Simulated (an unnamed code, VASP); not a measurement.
One calculation of ZnF2, two programs

```
Zn F
1.0
     4.70207    0.00000    0.00000
     0.00000    4.70207    0.00000
     0.00000    0.00000    3.12839
Zn F
2 4
Direct
  0.00000 0.00000 0.00000
  0.50000 0.50000 0.50000
  0.30322 0.30322 0.00000
  0.19678 0.80322 0.50000
  0.69678 0.69678 0.00000
  0.80322 0.19678 0.50000
```

Alike in both runs: functional r2SCAN; k mesh 6 × 6 × 8; occupations gaussian, width 0.02 eV; no spin polarisation.

The unnamed code relaxed the structure, and its values are those at the end. VASP's run is a single point on that final structure, the one shown.

|  | VASP | unnamed code |
| --- | --- | --- |
| version | VASP 6.6.1 | unnamed code |
| potentials or method | VASP PAW PBE potentials, release 64 (Zn, F) | scalar-relativistic, plane waves, PAW |
| plane-wave cutoff (eV) | 660 | 500 |
| valence electrons in the cell | 52 | 52 |

|  | VASP | unnamed code | unnamed code less VASP |
| --- | --- | --- | --- |
| gap on the k mesh at the Fermi level (eV) | 4.22 | 4.28 | +0.059 |
| least direct gap on the mesh (eV) | 4.22 | 4.28 | +0.059 |
| pressure (GPa) | 0.3 | 0.0 | -0.32 |
| rms of the force components (eV/Å) | 0.007 | 0.000 | -0.0068 |

VASP's potentials were made for PBE, not for r2SCAN.

Cost of the runs:

- unnamed code: 91 s of wall time on 2 threads of an AMD EPYC (Zen 3), started by `dft run input.yaml --threads 2 --pin off --max-ram 5120MiB --backend cpu --events-out ev --progress --plain --runs-dir out`.

Each time is that of a single run on a host shared with other jobs, which can slow it. The unnamed code's time covers its whole relaxation, of 5 steps. The unnamed code was a development build.
